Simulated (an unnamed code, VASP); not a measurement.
**Two plane-wave programs on ZrB2**

```
Zr B
1.0
     3.13362    0.00000    0.00000
    -1.56681    2.71379    0.00000
     0.00000    0.00000    3.48706
Zr B
1 2
Direct
  0.00000 0.00000 0.00000
  0.33333 0.66667 0.50000
  0.66667 0.33333 0.50000
```

Alike in both runs: functional LDA; k mesh 15 × 15 × 10; occupations gaussian, width 0.1 eV; no spin polarisation.

The unnamed code relaxed the structure, and its values are those at the end. VASP's run is a single point on that final structure, the one shown.

|  | VASP | unnamed code |
| --- | --- | --- |
| version | VASP 6.6.1 | unnamed code |
| potentials or method | VASP PAW LDA potentials, release 64 (Zr_sv, B), cutoff 520 eV | scalar-relativistic, plane waves, PAW |
| valence electrons in the cell | 18 | 18 |

|  | VASP | unnamed code | unnamed code less VASP |
| --- | --- | --- | --- |
| gap on the k mesh at the Fermi level (eV) | none | none | - |
| pressure (GPa) | 0.5 | 0.0 | -0.46 |

LDA's correlation is that of Perdew and Zunger in VASP and of Perdew and Wang (1992) in the unnamed code. A gap of «none» marks a metal or a gap that the smearing closes.

Time and hardware:

|  | unnamed code | VASP |
| --- | --- | --- |
| wall time | 4.2 s | not given |
| run on | 4 threads | 1 core |
| processor | Arm Neoverse V1 | AMD EPYC 7R13 (Zen 3) |
| launch command | `dft run input.yaml --threads 4 --pin off --max-ram 10240MiB --backend cpu --events-out ev --progress --plain --runs-dir out` | `mpirun -np 1 vasp_std > vasp.out` |

Each time is that of a single run on a shared host, so it is rough. The unnamed code's time covers its whole relaxation, of 3 steps. The unnamed code was a development build.
